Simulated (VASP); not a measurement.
Runs of VASP 6.6.1 on PbS. The structure is that of space group P6_3/mmc (No. 194), or close to it. The cells are those of the table. The cell was generated, and may not be a known phase.

| level | cell | k mesh | smearing | gap on the mesh (eV) | pressure (GPa) |
| --- | --- | --- | --- | --- | --- |
| PBE | a = 4.129, b = 4.129, c = 7.356 Å, angles 90.0, 90.0, 120.0°, 4 atoms | 12 × 12 × 6 | gaussian 0.01 eV | 0.26 | -0.1 |
| PBE | a = 4.129, b = 4.129, c = 7.356 Å, angles 90.0, 90.0, 120.0°, 4 atoms | 6 × 6 × 4 | gaussian 0.1 eV | 0.26 | -0.1 |
| r2SCAN | a = 4.129, b = 4.129, c = 7.356 Å, angles 90.0, 90.0, 120.0°, 4 atoms | 12 × 12 × 6 | gaussian 0.01 eV | 0.46 | (a) |
| PBE | a = 4.127, b = 4.127, c = 7.357 Å, angles 90.0, 90.0, 120.0°, 4 atoms | 12 × 12 × 6 | gaussian 0.01 eV | 0.25 | -0.1 |

Alike in all rows: task single point; potentials or basis VASP PAW PBE potentials, release 64 (Pb_d, S); no spin polarisation; cutoff (eV) 520.

Problem. Fill in the values left out.

Solution. (a) -1.0.

Caveats: spin-orbit coupling is left out, which moves the levels of the heavy elements; the PAW data sets were made with another functional, which shifts forces and pressure a little (at least some runs).

A k mesh can miss the band edges, and the runs leave out spin-orbit coupling on Pb.

Wall times with 4 atoms in the input: PBE single point (3 runs), 24 to 79 s each; r2SCAN single point, 4.8 min. They ran on one MPI rank of Intel Xeon 6975P-C (Granite Rapids). Launch command: `mpirun -np 1 vasp_std > vasp.out`. The times give a sense of scale, and aren't a controlled comparison. The hosts were shared with other jobs, which can slow a run.
